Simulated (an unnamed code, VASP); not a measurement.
# As in VASP and in the unnamed code

```
As
1.0
     1.82500   -5.50000    0.00000
     1.82500    5.50000    0.00000
     0.00000    0.00000    4.47000
As
4
Direct
  0.10960 0.89040 0.06284
  0.60960 0.39040 0.43716
  0.89040 0.10960 0.93716
  0.39040 0.60960 0.56284
```

Alike in both runs: functional LDA; k mesh 14 × 14 × 12; occupations gaussian, width 0.05 eV; no spin polarisation.

The unnamed code relaxed the structure, and its values are those at the end. VASP's run is a single point on that final structure, the one shown.

|  | VASP | unnamed code |
| --- | --- | --- |
| version | VASP 6.6.1 | unnamed code |
| potentials or method | VASP PAW LDA potentials, release 64 (As) | scalar-relativistic, plane waves, PAW |
| plane-wave cutoff (eV) | 500 | 420 |
| valence electrons in the cell | 20 | 60 |

|  | VASP | unnamed code | unnamed code less VASP |
| --- | --- | --- | --- |
| gap on the k mesh at the Fermi level (eV) | none | none | - |
| pressure (GPa) | -0.8 | -1.3 | -0.45 |
| rms of the force components (eV/Å) | 0.046 | 0.001 | -0.0450 |

LDA's correlation is that of Perdew and Zunger in VASP and of Perdew and Wang (1992) in the unnamed code. A gap of «none» marks a metal or a gap that the smearing closes. VASP's potentials hold 20 valence electrons a cell and the unnamed code's 60, so a difference there can come from the potentials and not from the codes. The unnamed code's warnings: stress scf threshold loose.

Cost of the runs:

|  | VASP | unnamed code |
| --- | --- | --- |
| wall time | not given | 52 s |
| run on | 1 core | 4 threads |
| processor | virtual AMD Turin | AMD EPYC 7R13 (Zen 3) |
| launch command | `mpirun -np 1 vasp_std > vasp.out` | `dft run input.yaml --threads 4 --pin off --max-ram 8192MiB --backend cpu --events-out ev --progress --plain --runs-dir out` |

Each run was timed once on a host shared with other jobs, which can slow it. The unnamed code's time covers its whole relaxation, of 4 steps. The unnamed code was a development build. These times show the scale of the cost.
